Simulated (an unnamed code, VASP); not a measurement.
## NbI7: VASP beside the unnamed code

The input INCAR:

```
SYSTEM = NbI7
  PREC = Accurate
  ENCUT = 600
  EDIFF = 1E-6
  ISMEAR = 0
  SIGMA = 0.1
  LREAL = .FALSE.
  LASPH = .TRUE.
  NELM = 80
  ALGO = Normal
  ISIF = 3
  LWAVE = .FALSE.
  LCHARG = .FALSE.
  GGA = PE
  IBRION = 2
  NSW = 90
  EDIFFG = -0.04
```

Contents of KPOINTS:

```
regular mesh
0
G
  4 4 4
  0 0 0
```

Contents of POSCAR:

```
NbI7
1.0
   -4.4078249000      4.4078249000      4.4078249000
    4.4078249000     -4.4078249000      4.4078249000
    4.4078249000      4.4078249000     -4.4078249000
Nb I
1 7
Direct
    0.0000000000      0.0000000000      0.0000000000
    0.0000000000      0.5000000000      0.5000000000
    0.5000000000      0.5000000000      0.0000000000
    0.5000000000      0.0000000000      0.5000000000
    0.0000000000      0.0000000000      0.5000000000
    0.0000000000      0.5000000000      0.0000000000
    0.5000000000      0.0000000000      0.0000000000
    0.5000000000      0.5000000000      0.5000000000
```

Input for the unnamed code:

```yaml
crystal:
  lattice:
    - [-4.4078249, 4.4078249, 4.4078249]
    - [4.4078249, -4.4078249, 4.4078249]
    - [4.4078249, 4.4078249, -4.4078249]
  atoms:
    - { symbol: Nb, position: [0.0, 0.0, 0.0] }
    - { symbol: I, position: [0.0, 0.5, 0.5] }
    - { symbol: I, position: [0.5, 0.5, 0.0] }
    - { symbol: I, position: [0.5, 0.0, 0.5] }
    - { symbol: I, position: [0.0, 0.0, 0.5] }
    - { symbol: I, position: [0.0, 0.5, 0.0] }
    - { symbol: I, position: [0.5, 0.0, 0.0] }
    - { symbol: I, position: [0.5, 0.5, 0.5] }
basis:
  ecutwfc: 420
kpoints:
  mp_grid: { grid: [4, 4, 4] }
hamiltonian:
  xc: pbe
scf:
  occupations: { method: gaussian, width: 0.1 }
  lower_state_search: "off"
output:
  forces: true
  stress: true
  eigenvalues: true
relax:
  adjacent_minimum: "off"
  f_tol: 0.04
  max_steps: 70
  cell: { stress_tol: 0.4 }
```

Change from the starting cell: species swapped into the Fe7Co type (Im-3m, No. 229).

Alike in both runs: task relaxation of cell and atoms; functional PBE; k mesh 4 × 4 × 4; occupations gaussian, width 0.1 eV; no spin polarisation.

|  | VASP | unnamed code |
| --- | --- | --- |
| version | VASP 6.6.1 | unnamed code |
| potentials or method | VASP PAW PBE potentials, release 64 (Nb_sv, I), cutoff 600 eV | scalar-relativistic, plane waves, PAW |
| valence electrons in the cell | 62 | 132 |

|  | VASP | unnamed code | unnamed code less VASP |
| --- | --- | --- | --- |
| gap on the k mesh at the Fermi level, each at its own relaxed structure (eV) | none | none | - |
| relaxed volume (Å³/atom) | 32.15 | 32.34 | +0.191 |
| relaxed cell length with the largest relative difference (Å) | 6.939 | 6.953 | +0.0137 |

A gap of «none» marks a metal or a gap that the smearing closes. VASP's potentials hold 62 valence electrons a cell and the unnamed code's 132, so a difference there can come from the potentials and not from the codes.

Spin-orbit coupling is off throughout. Noted on VASP's run: the volume moved by over 15 %.

Run times:

- unnamed code: 77 s of wall time on 1 thread of an Intel Xeon Platinum 8175M (Skylake/Cascade Lake), started by `dft run input.yaml --threads 1 --pin off --max-ram 2048MiB --backend cpu --events-out ev --progress --plain --runs-dir out`.

Each time is that of a single run on a host shared with other jobs, which can slow it. The unnamed code's time covers its whole relaxation, of 5 steps. The unnamed code was a development build. These times show the scale of the cost.
